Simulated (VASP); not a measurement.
Set up this calculation in VASP 6.6.1, as the native input.

* Task: single point
* Functional: revPBE
* Dispersion: D3(BJ)
* Potentials or basis: VASP PAW PBE potentials, release 64 (I, Mg)
* Cutoff: 520 eV
* k mesh: 12 × 12 × 1
* Occupations: gaussian, width 0.03 eV
* Spin: no spin polarisation
* Dipole correction: yes
* Further INCAR settings: ALGO = Normal; EDIFF = 1e-06; NBANDS = 15; NELMDL = -8

The structure of MgI2 lies in POSCAR:

```
MgI2
1.0
    4.1170234921      0.0000000000      0.0000000000
   -2.0585117460      3.5654469321      0.0000000000
    0.0000000000      0.0000000000     30.5999999982
I Mg
2 1
Direct
    0.3333333333      0.6666666667      0.2290338267
    0.6666666667      0.3333333333      0.3395936243
    0.0000000000      0.0000000000      0.2843137255
```

These files were run (other wordings do the same):

INCAR

```
PREC = Accurate
ENCUT = 520
EDIFF = 1E-6
ISMEAR = 0
SIGMA = 0.03
LREAL = False
LASPH = True
NELM = 120
ALGO = Normal
ISIF = 2
LWAVE = False
LCHARG = False
LDIPOL = True
IDIPOL = 3
DIPOL = 0.5 0.5 0.284
GGA = RE
IVDW = 12
NBANDS = 15
GGA_COMPAT = False
NELMDL = -8
```

KPOINTS

```
regular mesh
0
Gamma
  12 12 1
```

Potentials or basis: VASP PAW PBE potentials, release 64 (I, Mg).

Run with:

```sh
$ cat potpaw_PBE.64/I/POTCAR potpaw_PBE.64/Mg/POTCAR > POTCAR
$ mpirun -np 1 vasp_std > vasp.out
```

Results of the run:

The largest force is 0.013 eV/Å, the band gap on the k mesh is 3.71 eV (least direct gap 4.19 eV) and the dispersion energy per atom is -0.468 eV.

Caveat: the PAW data sets were made with another functional, which shifts forces and pressure a little; spin-orbit coupling is left out, which moves the levels of the heavy elements.

It took 3.9 min on 1 thread of Intel Xeon 8481C (shared host), peak memory 0.62 GiB.
